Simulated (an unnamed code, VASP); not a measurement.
# Si2As2O: VASP beside the unnamed code

```
Si As O
1.0
    -2.00380    2.00380    4.88103
     2.00380   -2.00380    4.88103
     2.00380    2.00380   -4.88103
Si As O
2 2 1
Direct
  0.25000 0.75000 0.50000
  0.75000 0.25000 0.50000
  0.38016 0.38016 0.00000
  0.61984 0.61984 0.00000
  0.00000 0.00000 0.00000
```

Change from the starting cell: species swapped into the PrAs2Pd2 type (I4/mmm, No. 139).

Alike in both runs: task single point; functional PBE; k mesh 6 × 6 × 6; occupations gaussian, width 0.1 eV; no spin polarisation.

|  | VASP | unnamed code |
| --- | --- | --- |
| version | VASP 6.6.1 | unnamed code |
| potentials or method | VASP PAW PBE potentials, release 64 (Si, As, O) | scalar-relativistic, plane waves, PAW |
| plane-wave cutoff (eV) | 520 | 420 |
| valence electrons in the cell | 24 | 44 |

|  | VASP | unnamed code | unnamed code less VASP |
| --- | --- | --- | --- |
| gap on the k mesh at the Fermi level (eV) | none | none | - |
| pressure (GPa) | 14.2 | 13.8 | -0.37 |
| traceless stress, the component that is largest in VASP (GPa) | 3.66 | 3.63 | -0.035 |
| rms of the force components (eV/Å) | 0.337 | 0.342 | +0.0050 |

Atom by atom the forces differ by 0.005 eV/Å (rms over components). A gap of «none» marks a metal or a gap that the smearing closes. VASP's potentials hold 24 valence electrons a cell and the unnamed code's 44, so a difference there can come from the potentials and not from the codes.

The k mesh is coarse, so the values compare programs but aren't converged.

Run times:

- unnamed code: 8.1 s of wall time on 1 thread of an Intel Xeon at 2.5 GHz (Skylake/Cascade Lake), started by `dft run input.yaml --threads 1 --pin off --max-ram 2560MiB --backend cpu --events-out ev --progress --plain --runs-dir out`.

Each run was timed once on a shared host, so it is rough. A time includes anything else that the run computed. The unnamed code was a development build. These times show the scale of the cost.
